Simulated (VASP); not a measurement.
# MgO (P6_3mc) in VASP: a series of runs

Aim: see how the results for MgO move with the level of theory and the settings. Levels: r2SCAN, PBEsol. Tasks: single point, relaxation of cell and atoms.

Everything below comes from runs of VASP 6.6.1. Logs are shortened: lines on timing, memory, paths and dates and some standing lists are left out, and cuts for length are marked.

**1. The cell of the first run**

The structure is hexagonal, space group P6_3mc (No. 186). Conventional cell: a = 3.288 Å, b = 3.288 Å, c = 5.034 Å, α = 90.00°, β = 90.00°, γ = 120.00°. Mg (site symmetry 3m) has 4 O at 1.97 to 1.99 Å within 2.6 Å. Within 2.6 Å of O (site symmetry 3m) lie 4 Mg at 1.97 to 1.99 Å.

**2. Single point, r2SCAN**

The input, POSCAR:

```
MgO
1.0
    3.2882171868      0.0000000001      0.0000000000
   -1.6441085934      2.8476796169      0.0000000000
    0.0000000000      0.0000000000      5.0343664111
Mg O
2 2
Direct
    0.3333333333      0.6666666667     -0.0098385153
    0.6666666667      0.3333333333      0.4901614847
    0.3333333333      0.6666666667      0.3848385153
    0.6666666667      0.3333333333      0.8848385153
```

The input, INCAR.step1:

```
  PREC = Accurate
  ENCUT = 520
  ISMEAR = -1
  SIGMA = 0.02
  LREAL = False
  LASPH = True
  NELM = 100
  NBANDS = 16
  GGA = PE
  ALGO = Normal
  EDIFF = 1E-4
  LWAVE = True
  LCHARG = False
```

The input, INCAR.step2:

```
  PREC = Accurate
  ENCUT = 520
  EDIFF = 1E-6
  ISMEAR = -1
  SIGMA = 0.02
  LREAL = False
  LASPH = True
  NELM = 100
  ALGO = Normal
  ISIF = 2
  LWAVE = False
  LCHARG = False
  METAGGA = R2SCAN
  LMIXTAU = True
  NBANDS = 16
  ISTART = 1
```

The input, KPOINTS:

```
Automatic mesh
0
Gamma
  12 12 4
```

Potentials or basis: VASP PAW PBE potentials, release 64 (Mg, O).

Started as:

```bash
> cat potpaw_PBE.64/Mg/POTCAR potpaw_PBE.64/O/POTCAR > POTCAR
> cp INCAR.step1 INCAR
> mpirun -np 1 vasp_std > vasp.out
> cp INCAR.step2 INCAR
> mpirun -np 1 vasp_std > vasp.out
```

OUTCAR:

```text
PREC = Accurate
   ENCUT = 520
   EDIFF = 1E-6
   ISMEAR = -1
   LREAL = False
   LASPH = True
   NELM = 100
   ISIF = 2
   METAGGA = R2SCAN
   ISTART = 1

 ion  position               nearest neighbor table
   1  0.333  0.667  0.990-   4 1.97   4 1.97   4 1.97   3 1.99   2 3.15   2 3.15   2 3.15   2 3.15
                             2 3.15   2 3.15
   2  0.667  0.333  0.490-   3 1.97   3 1.97   3 1.97   4 1.99   1 3.15   1 3.15   1 3.15   1 3.15
                             1 3.15   1 3.15
   3  0.333  0.667  0.385-   2 1.97   2 1.97   2 1.97   1 1.99
   4  0.667  0.333  0.885-   1 1.97   1 1.97   1 1.97   2 1.99

  LATTYP: Found a hexagonal cell.
 ALAT       =     3.2882171868
 C/A-ratio  =     1.5310322053

  Lattice vectors:

 A1 = (   3.2882171868,   0.0000000001,   0.0000000000)
 A2 = (  -1.6441085934,   2.8476796169,   0.0000000000)
 A3 = (   0.0000000000,   0.0000000000,   5.0343664111)

Analysis of symmetry for initial positions (statically):
=====================================================================
 Subroutine PRICEL returns:
 Original cell was already a primitive cell.

 Routine SETGRP: Setting up the symmetry group for a
 hexagonal supercell.

 Subroutine GETGRP returns: Found 12 space group operations
 (whereof  6 operations were pure point group operations)
 out of a pool of 24 trial point group operations.

The static configuration has the point symmetry C_3v.
 The point group associated with its full space group is C_6v.

Analysis of symmetry for dynamics (positions and initial velocities):
=====================================================================
 Subroutine PRICEL returns:
 Original cell was already a primitive cell.

 Routine SETGRP: Setting up the symmetry group for a
 hexagonal supercell.

 Subroutine GETGRP returns: Found 12 space group operations
 (whereof  6 operations were pure point group operations)
 out of a pool of 24 trial point group operations.

The dynamic configuration has the point symmetry C_3v.
 The point group associated with its full space group is C_6v.

 Subroutine INISYM returns: Found 12 space group operations
 (whereof  6 operations are pure point group operations),
 and found     1 'primitive' translations

----------------------------------------------------------------------------------------

                                     Primitive cell

  volume of cell :      47.1407

  direct lattice vectors                    reciprocal lattice vectors
     3.288217187  0.000000000  0.000000000     0.304116165  0.175581550  0.000000000
    -1.644108593  2.847679617  0.000000000    -0.000000000  0.351163099  0.000000000
     0.000000000  0.000000000  5.034366411     0.000000000  0.000000000  0.198634727

  length of vectors
     3.288217187  3.288217187  5.034366411     0.351163099  0.351163099  0.198634727

  position of ions in fractional coordinates (direct lattice)
     0.333333333  0.666666667  0.990161485
     0.666666667  0.333333333  0.490161485
     0.333333333  0.666666667  0.384838515
     0.666666667  0.333333333  0.884838515

  ion indices of the primitive-cell ions
   primitive index   ion index
                 1           1
                 2           2
                 3           3
                 4           4

----------------------------------------------------------------------------------------

 KPOINTS: Automatic mesh

Automatic generation of k-mesh.
 Grid dimensions read from file:
 generate k-points for:   12   12    4

 Generating k-lattice:

  Cartesian coordinates                     Fractional coordinates (reciprocal lattice)
     0.025343014  0.014631796  0.000000000     0.083333333 -0.000000000  0.000000000
    -0.000000000  0.029263592  0.000000000     0.000000000  0.083333333  0.000000000
     0.000000000  0.000000000  0.049658682     0.000000000  0.000000000  0.250000000

  Length of vectors
     0.029263592  0.029263592  0.049658682

  Shift w.r.t. Gamma in fractional coordinates (k-lattice)
     0.000000000  0.000000000  0.000000000

 Subroutine IBZKPT returns following result:
 ===========================================

 Found     57 irreducible k-points:

 Following reciprocal coordinates:
            Coordinates               Weight
  0.000000  0.000000  0.000000      1.000000
  0.083333 -0.000000  0.000000      6.000000
  0.166667  0.000000  0.000000      6.000000
  0.250000  0.000000  0.000000      6.000000
  0.333333  0.000000  0.000000      6.000000
  0.416667 -0.000000  0.000000      6.000000
[... 16 lines left out ...]
  0.250000  0.000000  0.250000     12.000000
  0.333333  0.000000  0.250000     12.000000
 [... further k-points ...]
   k-points           NKPTS =     57   k-points in BZ     NKDIM =     57   number of bands    NBANDS=     16
   number of dos      NEDOS =    301   number of ions     NIONS =      4
   total plane-waves  NPLWV =  23040
   dimension x,y,z NGX =    24 NGY =   24 NGZ =   40
   dimension x,y,z NGXF=    48 NGYF=   48 NGZF=   80
   ions per type =               2   2
   NGX,Y,Z   is equivalent  to a cutoff of  12.13, 12.13, 13.21 a.u.
   NGXF,Y,Z  is equivalent  to a cutoff of  24.27, 24.27, 26.42 a.u.
 SYSTEM =  unknown system
   PREC   = accura    normal or accurate (medium, high low for compatibility)
   ISTART =      1    job   : 0-new  1-cont  2-samecut
   ICHARG =      0    charge: 1-file 2-atom 10-const
   ISPIN  =      1    spin polarized calculation?
   LNONCOLLINEAR =      F non collinear calculations
   LSORBIT =      F    spin-orbit coupling
   LASPH  =      T    aspherical Exc in radial PAW
   ENCUT  =  520.0 eV  38.22 Ry    6.18 a.u.   6.11  6.11  9.36*2*pi/ulx,y,z
   NELM   =    100;   NELMIN=  2; NELMDL=  0     # of ELM steps
   EDIFF  = 0.1E-05   stopping-criterion for ELM
   LREAL  =      F    real-space projection
   EDIFFG = 0.1E-04   stopping-criterion for IOM
   NSW    =      0    number of steps for IOM
   IBRION =     -1    ionic relax: 0-MD 1-quasi-New 2-CG
   NFREE  =      0    steps in history (QN), initial steepest desc. (CG)
   ISIF   =      2    stress and relaxation
   ISYM   =      2    0-nonsym 1-usesym 2-fastsym
   POTIM  = 0.5000    time-step for ionic-motion
   TEBEG  =    0.0;   TEEND  =   0.0 temperature during run
   PSTRESS=    0.0 pullay stress
   NELECT =      16.0000    total number of electrons
   NUPDOWN=      -1.0000    fix difference up-down
   EMIN   =  10.00;   EMAX   =-10.00  energy-range for DOS
   EFERMI =   0.00;   METHOD = LEGACY
   ISMEAR =    -1;   SIGMA  =   0.02  broadening in eV -4-tet -1-fermi 0-gaus
   EFERMI_NEDOS =   21; number of points for ismear=-14 and -15
   IALGO  =     38    algorithm
   IMIX   =      4    mixing-type and parameters
     AMIX     =   0.40;   BMIX     =  1.00
     AMIX_MAG =   1.60;   BMIX_MAG =  1.00
  volume/ion in A,a.u.               =      11.79        79.53
  Fermi-wavevector in a.u.,A,eV,Ry     =   1.141956  2.157984 17.742859  1.304063
  Thomas-Fermi vector in A             =   2.278655
   LORBIT       =      0    0 simple, 1 ext, 2 COOP (PROOUT), +10 PAW based schemes
   METAGGA = R2SCAN    functional components
   LHFCALC =     F    Hartree Fock is set to
   AEXX    =    0.0000 exact exchange contribution
   IVDW    =     0    specifies the selected vdW correction
   LEPSILON=     F    determine dielectric tensor
   LRPA    =     F    only Hartree local field effects (RPA)
 non-spin polarized calculation
  energy-cutoff  :      520.00
  volume of cell :       47.14
 maximum number of plane-waves:      1288
   NGX = 13   NGY = 13   NGZ = 19

 number of electron      16.0000010 magnetization

 Free energy of the ion-electron system (eV)
  ---------------------------------------------------
  ext. energy  EPLUGINS =         0.00000000
  ---------------------------------------------------
  free energy    TOTEN  =       -31.85553982 eV

  energy without entropy =      -31.85553982  energy(sigma->0) =      -31.85553982

 E-fermi :   1.0637     XC(G=0): -10.2038

 val. band max:        0.6743234778   @ k =   0.0000   0.0000   0.0000
 cond. band min:       4.8821526471   @ k =   0.0000   0.0000   0.0000
 fundamental gap:      4.2078291693
 Fermi energy:         1.0636679940

 k-point     1 :       0.0000    0.0000    0.0000
  band No.  band energies     occupation
      1     -16.4792      2.00000
      2     -15.7179      2.00000
      3      -2.5703      2.00000
      4      -0.0156      2.00000
      5      -0.0156      2.00000
      6       0.2980      2.00000
[... 8 lines left out ...]
     15      18.4109      0.00000
     16      18.4109      0.00000

 k-point     2 :       0.0833   -0.0000    0.0000
  band No.  band energies     occupation
      1     -16.4449      2.00000
      2     -15.7054      2.00000
      3      -2.5017      2.00000
      4      -0.1836      2.00000
      5      -0.0643      2.00000
      6       0.0788      2.00000
[... 8 lines left out ...]
     15      18.3835      0.00000
     16      18.5816      0.00000

 k-point     3 :       0.1667    0.0000    0.0000
  band No.  band energies     occupation
      1     -16.3481      2.00000
      2     -15.6734      2.00000
      3      -2.3030      2.00000
      4      -0.6872      2.00000
      5      -0.3364      2.00000
      6      -0.1803      2.00000
[... 8 lines left out ...]
     15      17.4490      0.00000
     16      17.7067      0.00000

 k-point     4 :       0.2500    0.0000    0.0000
  band No.  band energies     occupation
      1     -16.2064      2.00000
      2     -15.6353      2.00000
      3      -1.9981      2.00000
      4      -1.3180      2.00000
      5      -0.7615      2.00000
      6      -0.3172      2.00000
[... 8 lines left out ...]
     15      16.7539      0.00000
     16      17.2710      0.00000
[... 324 lines left out ...]
 k-point    22 :       0.1667    0.0000    0.2500
  band No.  band energies     occupation
      1     -16.2535      2.00000
      2     -15.7768      2.00000
      3      -2.0846      2.00000
      4      -0.8276      2.00000
      5      -0.3739      2.00000
      6      -0.1142      2.00000
[... 8 lines left out ...]
     15      17.3213      0.00000
     16      17.3545      0.00000

 k-point    23 :       0.2500    0.0000    0.2500
  band No.  band energies     occupation
      1     -16.1246      2.00000
      2     -15.7208      2.00000
      3      -2.0041      2.00000
      4      -1.3556      2.00000
      5      -0.6677      2.00000
      6      -0.2365      2.00000
[... 8 lines left out ...]
     15      16.7561      0.00000
     16      17.2311      0.00000

 k-point    24 :       0.3333    0.0000    0.2500
  band No.  band energies     occupation
      1     -15.9835      2.00000
      2     -15.6729      2.00000
      3      -2.1351      2.00000
      4      -1.6936      2.00000
      5      -0.7847      2.00000
      6      -0.3480      2.00000
[... 8 lines left out ...]
     15      16.3794      0.00000
     16      17.4137      0.00000

 [... further k-points ...]

------------------------ aborting loop because EDIFF is reached ----------------------------------------

  FORCE on cell =-STRESS in cart. coord.  units (eV):
  Direction    XX          YY          ZZ          XY          YZ          ZX
  --------------------------------------------------------------------------------------
  -------------------------------------------------------------------------------------
  Total       -0.1655603     -0.1655603     -0.1447270     -0.0000000     -0.0000000      0.0000000
  in kB       -5.6269154     -5.6269154     -4.9188530     -0.0000000     -0.0000000      0.0000000
  external PRESSURE =      -5.3908946 kB  Pullay stress =       0.0000000 kB

 VOLUME and BASIS-vectors are now :
 -----------------------------------------------------------------------------
  energy-cutoff  :      520.00
  volume of cell :       47.14
      direct lattice vectors                 reciprocal lattice vectors
     3.288217187  0.000000000  0.000000000     0.304116165  0.175581550  0.000000000
    -1.644108593  2.847679617  0.000000000    -0.000000000  0.351163099  0.000000000
     0.000000000  0.000000000  5.034366411     0.000000000  0.000000000  0.198634727

 POSITION                                       TOTAL-FORCE (eV/Angst)
 -----------------------------------------------------------------------------------
     -0.00000      1.89845      4.98484         0.000000     -0.000000      0.002083
      1.64411      0.94923      2.46765        -0.000000      0.000000      0.002083
     -0.00000      1.89845      1.93742         0.000000      0.000000     -0.002083
      1.64411      0.94923      4.45460        -0.000000      0.000000     -0.002083
 -----------------------------------------------------------------------------------
    total drift:                                0.000000      0.000000     -0.002319

  FREE ENERGIE OF THE ION-ELECTRON SYSTEM (eV)
  ---------------------------------------------------
  free  energy   TOTEN  =       -31.8555398163 eV

  energy  without entropy=      -31.8555398163  energy(sigma->0) =      -31.85553982
```

Wall time 85 s (1 thread of Intel Xeon Platinum 8375C at 2.90GHz (Ice Lake), shared host); peak memory 0.19 GiB.

What came out:

```yaml
Free_energy: -31.8555 eV
Pressure: -0.5 GPa
Band_gap_on_the_k_mesh: 4.21 eV
```

Forces on the atoms (eV/Å):
```
Mg   0.000  0.000  0.002
Mg   0.000  0.000  0.002
O    0.000  0.000 -0.002
O    0.000  0.000 -0.002
```

Caveat: the structure was generated, so it needn't be the stable form of MgO; the PAW data sets were made with another functional, which shifts forces and pressure a little. A k mesh can miss the band edges.

**3. Single point, r2SCAN**

POSCAR is that of step 2.

The input, INCAR.step1:

```
SYSTEM = MgO
PREC = Accurate ; ENCUT = 520
ISMEAR = 0 ; SIGMA = 0.01
LREAL = .FALSE. ; LASPH = .TRUE.
NELM = 80 ; NBANDS = 16
GGA = PE ; ALGO = Normal
EDIFF = 1E-4 ; LWAVE = .TRUE.
LCHARG = .FALSE.
```

The input, INCAR.step2:

```
SYSTEM = MgO
PREC = Accurate ; ENCUT = 520
EDIFF = 1E-6 ; ISMEAR = 0
SIGMA = 0.01 ; LREAL = .FALSE.
LASPH = .TRUE. ; NELM = 80
ALGO = Normal ; ISIF = 2
LWAVE = .FALSE. ; LCHARG = .FALSE.
METAGGA = R2SCAN ; LMIXTAU = .TRUE.
NBANDS = 16 ; ISTART = 1
```

The input, KPOINTS:

```
Automatic mesh
0
G
  12 12 6
  0 0 0
```

Potentials or basis: VASP PAW PBE potentials, release 64 (Mg, O).

Started as:

```bash
> cat potpaw_PBE.64/Mg/POTCAR potpaw_PBE.64/O/POTCAR > POTCAR
> cp INCAR.step1 INCAR
> mpirun -np 1 vasp_std > vasp.out
> cp INCAR.step2 INCAR
> mpirun -np 1 vasp_std > vasp.out
```

Run time: 98 s. Hardware: 1 thread of Intel Xeon Platinum 8375C at 2.90GHz (Ice Lake), shared host; peak memory 0.2 GiB.

Results (log left out):

```
Free energy            : -31.8555 eV
Pressure               : -0.5 GPa
Band gap on the k mesh : 4.21 eV
```

Forces on the atoms (eV/Å):
```
Mg   0.000  0.000  0.002
Mg   0.000  0.000  0.002
O    0.000  0.000 -0.002
O    0.000  0.000 -0.002
```

Levels at points of the mesh, in eV from the valence-band top:
```
           k point  band 5  band 6  band 7  band 8  band 9  band 10  band 11  band 12
(0.00, 0.00, 0.00)   -0.69   -0.38   -0.38    0.00    4.21     9.43    11.17    15.24
(0.50, 0.00, 0.00)   -1.71   -1.23   -0.79   -0.47    8.59     8.84    10.13    11.74
(0.00, 0.00, 0.50)   -0.54   -0.54   -0.54   -0.54    6.72     6.72    14.18    14.18
(0.50, 0.00, 0.50)   -0.87   -0.87   -0.70   -0.70    8.15     8.15    11.81    11.81
```

Caveat: the structure was generated, so it needn't be the stable form of MgO; the PAW data sets were made with another functional, which shifts forces and pressure a little.

(Part 1 of 2 ends here.)
